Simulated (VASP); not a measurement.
# Si16BC16 (a cell with a defect) in VASP: a series of runs

Si16BC16 (a cell with a defect) is run at these levels: PBE, LDA; tasks: single point.

All numbers are computed with VASP 6.6.1; they aren't measurements. Logs are shortened: lines on timing, memory, paths and dates and some standing lists are left out, and cuts for length are marked.

**1. The cell of the first run**

The cell holds a defect, 33 atoms: a = 6.188 Å, b = 6.188 Å, c = 10.129 Å, α = 90.00°, β = 90.00°, γ = 120.00°.

**2. Single point, PBE**

File INCAR:

```
SYSTEM = Si16BC16
PREC = Accurate
ENCUT = 520
EDIFF = 1E-6
ISMEAR = -1
SIGMA = 0.01
LREAL = Auto
LASPH = .TRUE.
NELM = 120
ALGO = Normal
ISIF = 2
LWAVE = .FALSE.
LCHARG = .TRUE.
GGA = PE
LELF = .TRUE.
LVHAR = .TRUE.
NBANDS = 88
NELECT = 130.0
GGA_COMPAT = .FALSE.
```

File KPOINTS:

```
Automatic mesh
0
Gamma
  1 1 1
  0.25 0.25 0.25
```

File POSCAR:

```
Si16BC16
1.0
    6.1879230300      0.0000000600      0.0000000000
   -3.0939615600      5.3588985100      0.0000000000
    0.0000000000      0.0000000000     10.1287833600
Si C B
16 16 1
Direct
    0.3320826653      0.1683146226      0.9463511716
    0.1658599120      0.3339680695      0.4368691523
   -0.0087352222     -0.0152706754      0.6797975389
   -0.0003825249     -0.0001496576      0.1910983710
    0.3292362165      0.6549549266      0.9451292085
    0.1680025493      0.8341341008      0.4360218639
   -0.0083117124      0.5081882024      0.6802161479
   -0.0011209078      0.5013636655      0.1911994690
    0.8426038854      0.1710842159      0.9458599971
    0.6652128000      0.3313065095      0.4357220254
    0.4988313702      0.0011703842      0.6852378764
    0.5002572594      0.0000046595      0.1871967178
    0.8343674220      0.6667146137      0.9464859361
    0.6657047747      0.8341186070      0.4352051814
    0.5168559715      0.5100499597      0.6792337002
    0.5008395239      0.5006556786      0.1912500180
    0.3288018624      0.1718552756      0.7547699194
    0.1653681240      0.3351474163      0.2521892225
    0.0000277353     -0.0007186178      0.4991468195
   -0.0015540097     -0.0038203746      0.0065630785
    0.3280420215      0.6585963466      0.7529428490
    0.1673019753      0.8356706106      0.2522829158
   -0.0004791001      0.4998159594      0.4994897038
   -0.0015621407      0.5032084476      0.0062915750
    0.8427211971      0.1742733041      0.7541578024
    0.6644293791      0.3329620736      0.2521837924
    0.5005043435     -0.0015684249      0.5018860429
    0.5011303490     -0.0017947774      0.0027156272
    0.8336808872      0.6675403431      0.7550041035
    0.6658380461      0.8354543292      0.2518816831
    0.5010873120      0.4998096092      0.4989180655
    0.5056543320      0.5007935800      0.0072501304
    0.1701634113      0.3343509840      0.7938142928
```

Potentials or basis: VASP PAW PBE potentials, release 64 (Si, C, B).

Launch:

```console
$ cat potpaw_PBE.64/Si/POTCAR potpaw_PBE.64/C/POTCAR potpaw_PBE.64/B/POTCAR > POTCAR
$ mpirun -np 1 vasp_std > vasp.out
```

OUTCAR:

```text
SYSTEM = Si16BC16
   PREC = Accurate
   ENCUT = 520
   EDIFF = 1E-6
   ISMEAR = -1
   LREAL = Auto
   LASPH = .TRUE.
   NELM = 120
   ISIF = 2
   GGA = PE
   NELECT = 130.0

 ion  position               nearest neighbor table
   1  0.332  0.168  0.946-  32 1.89  20 1.89  28 1.91  17 1.94  33 2.34   5 3.02  12 3.03   9 3.04
                             4 3.05  16 3.05  13 3.09  13 3.10
   2  0.166  0.334  0.437-  18 1.87  23 1.89  19 1.90  31 1.90   8 3.07   4 3.07  16 3.07   6 3.09
                            10 3.09   3 3.09   7 3.09  15 3.09  14 3.09  14 3.09  10 3.10   6 3.10
   3  0.991  0.985  0.680-  19 1.83  29 1.86  17 1.97  25 1.97  33 2.20  15 2.94   7 2.95   6 3.03
                            14 3.03   2 3.09  11 3.09  11 3.10
   4  1.000  1.000  0.191-  20 1.87  22 1.88  30 1.89  18 1.90   9 3.04  14 3.05   1 3.05  13 3.05
                             6 3.06   2 3.07   8 3.08  16 3.09  12 3.09  12 3.10  16 3.10   8 3.11
   5  0.329  0.655  0.945-  24 1.88  32 1.88  28 1.93  21 1.95  33 2.30   9 3.00   1 3.02  16 3.04
                             8 3.06  12 3.07  13 3.09  13 3.10
   6  0.168  0.834  0.436-  22 1.86  19 1.90  27 1.90  23 1.90   7 3.03   3 3.03   8 3.05   4 3.06
                            10 3.08  14 3.08  11 3.08  12 3.09   2 3.09   2 3.10  14 3.11  10 3.11
   7  0.992  0.508  0.680-  23 1.83  29 1.86  25 1.94  21 1.95  33 2.21  15 2.94   3 2.95   6 3.03
                            10 3.03   2 3.09  11 3.09  11 3.10
   8  0.999  0.501  0.191-  24 1.87  18 1.89  22 1.90  26 1.90  13 3.04   9 3.05   6 3.05  10 3.05
                             5 3.06   2 3.07  16 3.08   4 3.08  12 3.09  12 3.09   4 3.11  16 3.11
   9  0.843  0.171  0.946-  20 1.88  24 1.88  28 1.92  25 1.94  33 2.34   5 3.00   1 3.04   4 3.04
                             8 3.05  12 3.06  13 3.09  13 3.10
  10  0.665  0.331  0.436-  26 1.86  31 1.89  23 1.90  27 1.91  15 3.03   7 3.03  16 3.05   8 3.05
                             6 3.08  14 3.08  12 3.08  11 3.08   2 3.09   2 3.10  14 3.11   6 3.11
  11  0.499  0.001  0.685-  27 1.86  17 1.96  21 1.96  25 1.97   6 3.08  10 3.08   3 3.09   7 3.09
                            15 3.10   7 3.10  15 3.10   3 3.10  14 3.10
  12  0.500  0.000  0.187-  28 1.87  30 1.89  26 1.90  22 1.90   1 3.03   9 3.06   5 3.07  14 3.08
                            10 3.08   6 3.09   4 3.09  16 3.09   8 3.09   8 3.09  16 3.10   4 3.10
  13  0.834  0.667  0.946-  24 1.86  32 1.87  20 1.87  29 1.94   8 3.04   4 3.05  16 3.06   5 3.09
                             1 3.09   9 3.09   9 3.10   1 3.10   5 3.10
  14  0.666  0.834  0.435-  30 1.86  27 1.89  31 1.90  19 1.91  15 3.02   3 3.03  16 3.05   4 3.05
                            12 3.08  10 3.08   6 3.08   2 3.09   2 3.09  11 3.10   6 3.11  10 3.11
  15  0.517  0.510  0.679-  31 1.83  29 1.86  21 1.96  17 1.97  33 2.19   3 2.94   7 2.94  14 3.02
                            10 3.03   2 3.09  11 3.10  11 3.10
  16  0.501  0.501  0.191-  32 1.86  26 1.88  30 1.90  18 1.90   5 3.04  14 3.05   1 3.05  10 3.05
                            13 3.06   2 3.07   8 3.08   4 3.09  12 3.09  12 3.10   4 3.10   8 3.11
  17  0.329  0.172  0.755-  33 1.77   1 1.94  11 1.96   3 1.97  15 1.97
  18  0.165  0.335  0.252-   2 1.87   8 1.89   4 1.90  16 1.90
  19  0.000  0.999  0.499-   3 1.83   6 1.90   2 1.90  14 1.91
  20  0.998  0.996  0.007-  13 1.87   4 1.87   9 1.88   1 1.89
  21  0.328  0.659  0.753-  33 1.79   5 1.95   7 1.95  11 1.96  15 1.96
  22  0.167  0.836  0.252-   6 1.86   4 1.88   8 1.90  12 1.90
  23  1.000  0.500  0.499-   7 1.83   2 1.89   6 1.90  10 1.90
  24  0.998  0.503  0.006-  13 1.86   8 1.87   5 1.88   9 1.88
  25  0.843  0.174  0.754-  33 1.80   9 1.94   7 1.94   3 1.97  11 1.97
  26  0.664  0.333  0.252-  10 1.86  16 1.88   8 1.90  12 1.90
  27  0.501  0.998  0.502-  11 1.86  14 1.89   6 1.90  10 1.91
  28  0.501  0.998  0.003-  12 1.87   1 1.91   9 1.92   5 1.93
  29  0.834  0.668  0.755-   7 1.86   3 1.86  15 1.86  13 1.94
  30  0.666  0.835  0.252-  14 1.86  12 1.89   4 1.89  16 1.90
  31  0.501  0.500  0.499-  15 1.83  10 1.89   2 1.90  14 1.90
  32  0.506  0.501  0.007-  16 1.86  13 1.87   5 1.88   1 1.89
  33  0.170  0.334  0.794-  17 1.77  21 1.79  25 1.80  15 2.19   3 2.20   7 2.21   5 2.30   9 2.34
                             1 2.34

  LATTYP: Found a hexagonal cell.
 ALAT       =     6.1879230300
 C/A-ratio  =     1.6368631786

  Lattice vectors:

 A1 = (   6.1879230300,   0.0000000600,   0.0000000000)
 A2 = (  -3.0939615600,   5.3588985100,   0.0000000000)
 A3 = (   0.0000000000,   0.0000000000,  10.1287833600)

Analysis of symmetry for initial positions (statically):
=====================================================================
 Subroutine PRICEL returns:
 Original cell was already a primitive cell.

 Routine SETGRP: Setting up the symmetry group for a
 hexagonal supercell.

 Subroutine GETGRP returns: Found  1 space group operations
 (whereof  1 operations were pure point group operations)
 out of a pool of 24 trial point group operations.

The static configuration has the point symmetry C_1 .

Analysis of symmetry for dynamics (positions and initial velocities):
=====================================================================
 Subroutine PRICEL returns:
 Original cell was already a primitive cell.
[... 118 lines left out ...]
     0.250000000  0.250000000  0.250000000

 Subroutine IBZKPT returns following result:
 ===========================================

 Found      6 irreducible k-points:

 Following reciprocal coordinates:
            Coordinates               Weight
  0.250000  0.250000  0.250000      2.000000
 -0.250000  0.500000  0.250000      2.000000
  0.500000  0.250000  0.250000      2.000000
 -0.250000 -0.250000  0.250000      2.000000
  0.250000  0.500000  0.250000      2.000000
  0.500000 -0.250000  0.250000      2.000000
   k-points           NKPTS =      6   k-points in BZ     NKDIM =      6   number of bands    NBANDS=     88
   number of dos      NEDOS =    301   number of ions     NIONS =     33
   total plane-waves  NPLWV = 184320
   dimension x,y,z NGX =    48 NGY =   48 NGZ =   80
   dimension x,y,z NGXF=    96 NGYF=   96 NGZF=  160
   ions per type =              16  16   1
   NGX,Y,Z   is equivalent  to a cutoff of  12.90, 12.90, 13.13 a.u.
   NGXF,Y,Z  is equivalent  to a cutoff of  25.79, 25.79, 26.26 a.u.
 SYSTEM =  Si16BC16
   PREC   = accura    normal or accurate (medium, high low for compatibility)
   ISTART =      0    job   : 0-new  1-cont  2-samecut
   ICHARG =      2    charge: 1-file 2-atom 10-const
   ISPIN  =      1    spin polarized calculation?
   LNONCOLLINEAR =      F non collinear calculations
   LSORBIT =      F    spin-orbit coupling
   LASPH  =      T    aspherical Exc in radial PAW
   ENCUT  =  520.0 eV  38.22 Ry    6.18 a.u.  11.51 11.51 18.83*2*pi/ulx,y,z
   NELM   =    120;   NELMIN=  2; NELMDL= -5     # of ELM steps
   EDIFF  = 0.1E-05   stopping-criterion for ELM
   LREAL  =      T    real-space projection
   EDIFFG = 0.1E-04   stopping-criterion for IOM
   NSW    =      0    number of steps for IOM
   IBRION =     -1    ionic relax: 0-MD 1-quasi-New 2-CG
   NFREE  =      0    steps in history (QN), initial steepest desc. (CG)
   ISIF   =      2    stress and relaxation
   ISYM   =      2    0-nonsym 1-usesym 2-fastsym
   POTIM  = 0.5000    time-step for ionic-motion
   TEBEG  =    0.0;   TEEND  =   0.0 temperature during run
   PSTRESS=    0.0 pullay stress
   NELECT =     130.0000    total number of electrons
   NUPDOWN=      -1.0000    fix difference up-down
   EMIN   =  10.00;   EMAX   =-10.00  energy-range for DOS
   EFERMI =   0.00;   METHOD = LEGACY
   ISMEAR =    -1;   SIGMA  =   0.01  broadening in eV -4-tet -1-fermi 0-gaus
   EFERMI_NEDOS =   21; number of points for ismear=-14 and -15
   IALGO  =     38    algorithm
   IMIX   =      4    mixing-type and parameters
     AMIX     =   0.40;   BMIX     =  1.00
     AMIX_MAG =   1.60;   BMIX_MAG =  1.00
  volume/ion in A,a.u.               =      10.18        68.68
  Fermi-wavevector in a.u.,A,eV,Ry     =   1.193063  2.254562 19.366523  1.423399
  Thomas-Fermi vector in A             =   2.329086
   LORBIT       =      0    0 simple, 1 ext, 2 COOP (PROOUT), +10 PAW based schemes
   GGA     = PE    functional components
   LHFCALC =     F    Hartree Fock is set to
   AEXX    =    0.0000 exact exchange contribution
   IVDW    =     0    specifies the selected vdW correction
   LEPSILON=     F    determine dielectric tensor
   LRPA    =     F    only Hartree local field effects (RPA)
 non-spin polarized calculation
  energy-cutoff  :      520.00
  volume of cell :      335.88
 maximum number of plane-waves:      9024
 NGX is ok and might be reduce to    48

 number of electron     130.0000001 magnetization

 Free energy of the ion-electron system (eV)
  ---------------------------------------------------
  ext. energy  EPLUGINS =         0.00000000
  ---------------------------------------------------
  free energy    TOTEN  =      -257.23126719 eV

  energy without entropy =     -257.23126719  energy(sigma->0) =     -257.23126719

 E-fermi :   9.8098     XC(G=0): -11.3926

 val. band max:        9.5654245904   @ k =   0.5000  -0.2500   0.2500
 cond. band min:      11.2303093113   @ k =   0.2500   0.5000   0.2500
 fundamental gap:      1.6648847210
 Fermi energy:         9.8098044294

 k-point     1 :       0.2500    0.2500    0.2500
  band No.  band energies     occupation
      1      -7.2257      2.00000
      2      -6.1527      2.00000
      3      -5.7683      2.00000
      4      -5.6614      2.00000
      5      -4.9440      2.00000
      6      -4.8291      2.00000
[... 469 lines left out ...]
     76      13.5281      0.00000
     77      13.6623      0.00000
 [bands above 77 left out]

------------------------ aborting loop because EDIFF is reached ----------------------------------------

  FORCE on cell =-STRESS in cart. coord.  units (eV):
  Direction    XX          YY          ZZ          XY          YZ          ZX
  --------------------------------------------------------------------------------------
  -------------------------------------------------------------------------------------
  Total      -19.0758355    -20.0623186      8.6575800     -0.5938148     -0.3966132      0.2876561
  in kB      -90.9947699    -95.7004511     41.2980339     -2.8325910     -1.8919079      1.3721654
  external PRESSURE =     -48.4657290 kB  Pullay stress =       0.0000000 kB

 VOLUME and BASIS-vectors are now :
 -----------------------------------------------------------------------------
  energy-cutoff  :      520.00
  volume of cell :      335.88
      direct lattice vectors                 reciprocal lattice vectors
     6.187923030  0.000000060  0.000000000     0.161605112  0.093302757  0.000000000
    -3.093961560  5.358898510  0.000000000    -0.000000002  0.186605511  0.000000000
     0.000000000  0.000000000 10.128783360     0.000000000  0.000000000  0.098728541

 POSITION                                       TOTAL-FORCE (eV/Angst)
 -----------------------------------------------------------------------------------
      1.53414      0.90198      9.58539        -0.157468      0.054373      0.047713
     -0.00696      1.78970      4.42495         0.126846     -0.062798      0.001572
      3.08716      5.27706      6.88552        -0.032706      0.045553      0.048192
      3.09206      5.35810      1.93559        -0.073522      0.065269     -0.000350
      0.01088      3.50984      9.57301        -0.051628      0.127334     -0.002411
     -1.54119      4.47004      4.41637         0.058732     -0.020932     -0.051946
[... 25 lines left out ...]
      1.57951      2.68370      0.07344         0.013966      0.006023     -0.125411
      0.01849      1.79175      8.04037        -0.132957      0.005862     -0.005094
 -----------------------------------------------------------------------------------
    total drift:                                0.008538     -0.014456     -0.040246

  FREE ENERGIE OF THE ION-ELECTRON SYSTEM (eV)
  ---------------------------------------------------
  free  energy   TOTEN  =      -257.2312671911 eV

  energy  without entropy=     -257.2312671911  energy(sigma->0) =     -257.23126719
```

Run time: 11 min. Hardware: 1 thread of Intel Xeon 8481C, shared host; peak memory 0.47 GiB.

What came out:

| Property | Result |
| --- | --- |
| Free energy | -257.2313 eV |
| Largest force | 0.267 eV/Å |

Forces on the atoms (eV/Å):
```
Si  -0.157  0.054  0.048
Si   0.127 -0.063  0.002
Si  -0.033  0.046  0.048
Si  -0.074  0.065  0.000
Si  -0.052  0.127 -0.002
Si   0.059 -0.021 -0.052
Si  -0.017  0.038 -0.071
Si  -0.097  0.087 -0.050
Si  -0.085  0.032 -0.069
Si   0.093 -0.059 -0.003
Si   0.137 -0.029  0.005
Si  -0.149  0.058 -0.008
Si  -0.102  0.071 -0.017
Si   0.102 -0.033  0.066
Si   0.006 -0.032  0.057
Si  -0.130  0.095  0.040
C    0.017  0.022 -0.087
C    0.176 -0.102 -0.003
C   -0.077  0.045  0.018
C    0.136 -0.069 -0.013
C    0.148  0.062  0.102
C    0.136 -0.112 -0.013
C   -0.118  0.067  0.000
C    0.041 -0.093  0.139
C    0.080 -0.235  0.029
C    0.214 -0.086 -0.010
C   -0.200  0.176 -0.012
C    0.025 -0.058  0.003
C   -0.073  0.032 -0.014
C    0.113 -0.140  0.017
C   -0.127  0.040 -0.015
C    0.014  0.006 -0.125
B   -0.133  0.006 -0.005
```

Caveat: the k points lie up to 0.59 Å⁻¹ apart; the cell carries a net charge on a neutralising background, which shifts energy and pressure; the cell is charged against a uniform background, so pressure and absolute levels hang on convention.

**3. Single point, LDA**

File INCAR:

```
ALGO = Normal
EDIFF = 1E-6
ENCUT = 520
GGA = CA
GGA_COMPAT = F
ISIF = 2
ISMEAR = -1
LASPH = T
LCHARG = T
LELF = T
LREAL = Auto
LVHAR = T
LWAVE = F
NBANDS = 88
NELECT = 130.0
NELM = 120
PREC = Accurate
SIGMA = 0.01
```

KPOINTS is that of step 2.

File POSCAR:

```
Si16BC16
1.0
    6.1879230300      0.0000000600      0.0000000000
   -3.0939615600      5.3588985100      0.0000000000
    0.0000000000      0.0000000000     10.1287833600
Si C B
16 16 1
Direct
    0.3348976600      0.1671055100      0.9465063200
    0.1662123300      0.3344010000      0.4352261200
    0.0174479800      0.0102958000      0.6793373400
    0.0013441500      0.0009835300      0.1912634900
    0.3430153100      0.6713991000      0.9459473000
    0.1657277700      0.8316350300      0.4357665700
   -0.0006794500      0.5014042900      0.6852625500
    0.0007759900      0.5003482400      0.1872198300
    0.8297908800      0.1554579900      0.9452089400
    0.6685265300      0.3344294100      0.4360477900
    0.4921836500      0.0084388100      0.6803336000
    0.4993986400      0.0016906300      0.1911970500
    0.8325435100      0.6687482200      0.9464468500
    0.6664040300      0.8342910600      0.4369023200
    0.4918210900      0.4849949800      0.6798344000
    0.5001189300      0.5001565400      0.1911380300
    0.3342755800      0.1678502200      0.7550363400
    0.1663548200      0.3357899500      0.2518920200
    0.0016274900      0.0001390100      0.4989892400
    0.0061373700      0.0011871600      0.0072807300
    0.3431329700      0.6745247100      0.7542564000
    0.1649559200      0.8333156400      0.2522164600
    0.0010116800      0.4987432900      0.5019200700
    0.0016090200      0.4986058300      0.0027819900
    0.8285270400      0.1588004700      0.7530623500
    0.6678373800      0.3359890600      0.2522972900
    0.5000515100      0.0001250300      0.4995730200
    0.4989356100      0.0035204700      0.0062858400
    0.8294405000      0.6721263200      0.7548491000
    0.6658935400      0.8354860800      0.2521989300
    0.5005435500      0.4995742100      0.4991665700
    0.4989211300      0.4965281200      0.0066188700
    0.6704860100      0.8343555700      0.7938134500
```

Potentials or basis: VASP PAW LDA potentials, release 64 (Si, C, B).

Launch:

```console
$ cat potpaw_LDA.64/Si/POTCAR potpaw_LDA.64/C/POTCAR potpaw_LDA.64/B/POTCAR > POTCAR
$ mpirun -np 1 vasp_std > vasp.out
```

Wall time 5.4 min (1 thread of Intel Xeon 8481C, shared host); peak memory 0.4 GiB.

The run converged. Its results:

```
Free energy   : -283.3208 eV
Largest force : 0.287 eV/Å
```

Forces on the atoms (eV/Å):
```
Si  -0.098  0.064 -0.002
Si   0.097 -0.028  0.050
Si  -0.014 -0.036  0.038
Si  -0.123  0.093  0.027
Si  -0.106  0.013 -0.068
Si   0.093 -0.057 -0.020
Si   0.135 -0.034  0.013
Si  -0.144  0.056 -0.024
Si  -0.051  0.151  0.001
Si   0.058 -0.021 -0.067
Si  -0.001  0.032 -0.092
Si  -0.093  0.084 -0.058
Si  -0.124  0.033  0.040
Si   0.120 -0.062 -0.010
Si  -0.031  0.052  0.029
Si  -0.070  0.065 -0.013
C   -0.077  0.036 -0.069
C    0.116 -0.142  0.035
C   -0.121  0.040  0.021
C   -0.007 -0.001 -0.131
C    0.236 -0.146  0.075
C    0.207 -0.076  0.001
C   -0.195  0.172  0.004
C    0.018 -0.049  0.072
C    0.152 -0.116  0.150
C    0.122 -0.114  0.003
C   -0.118  0.068  0.034
C    0.061 -0.100  0.135
C   -0.146  0.109 -0.032
C    0.171 -0.100  0.016
C   -0.076  0.038  0.055
C    0.134 -0.041 -0.015
B   -0.121  0.017 -0.199
```

Levels at points of the mesh, in eV from the Fermi level:
```csv
k point,band 63,band 64,band 65,band 66,band 67,band 68
"(0.25, 0.25, 0.25)",-2.57,-2.32,-0.26,1.41,1.68,1.71
```

Caveat: the k points lie up to 0.59 Å⁻¹ apart; the cell carries a net charge on a neutralising background, which shifts energy and pressure; the cell is charged against a uniform background, so pressure and absolute levels hang on convention.
